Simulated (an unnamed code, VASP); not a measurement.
Mg3Sb2 in VASP and in the unnamed code

```
Sb Mg
1.0
     4.48846    0.00000    0.00000
    -2.24423    3.88712    0.00000
     0.00000    0.00000    7.09612
Sb Mg
2 3
Direct
  0.66667 0.33333 0.76500
  0.33333 0.66667 0.23500
  0.00000 0.00000 0.00000
  0.66667 0.33333 0.37000
  0.33333 0.66667 0.63000
```

Change from the starting cell: volume scaled by 0.94.

Alike in both runs: task single point; functional PBE; k mesh 7 × 7 × 4; occupations fermi-dirac, width 0.05 eV; no spin polarisation.

|  | VASP | unnamed code |
| --- | --- | --- |
| version | VASP 6.6.1 | unnamed code |
| potentials or method | VASP PAW PBE potentials, release 64 (Sb, Mg), cutoff 600 eV | all-electron LAPW, scalar-relativistic |

VASP gave:

```
gap on the k mesh at the Fermi level (eV)                     : 0.39
least direct gap on the mesh (eV)                             : 1.46
pressure (GPa)                                                : 4.3
traceless stress, the component that is largest in VASP (GPa) : 0.48
rms of the force components (eV/Å)                            : 0.275
```

Q: What did the unnamed code give for the same quantities?

A: gap on the k mesh at the Fermi level (eV): 0.41; least direct gap on the mesh (eV): 1.47; pressure (GPa): 4.2; traceless stress, the component that is largest in VASP (GPa): 0.47; rms of the force components (eV/Å): 0.267.

Atom by atom the forces differ by 0.008 eV/Å (rms over components). The unnamed code ran all-electron here, and VASP with PAW potentials.

Neither program's run includes spin-orbit coupling.

How long it took:

|  | VASP | unnamed code |
| --- | --- | --- |
| wall time | not given | 8.1 s |
| run on | 1 core | 4 threads |
| processor | Intel Xeon 6975P-C (Granite Rapids) | Intel Xeon Platinum 8259CL (Skylake/Cascade Lake) |
| launch command | `mpirun -np 1 vasp_std > vasp.out` | `dft run input.yaml --threads 4 --pin off --max-ram 12288MiB --backend cpu --events-out ev --progress --plain --runs-dir out` |

Each run was timed once on a host shared with other jobs, which can slow it. A run may also have computed things that aren't shown. The unnamed code was a development build. These times show the scale of the cost.
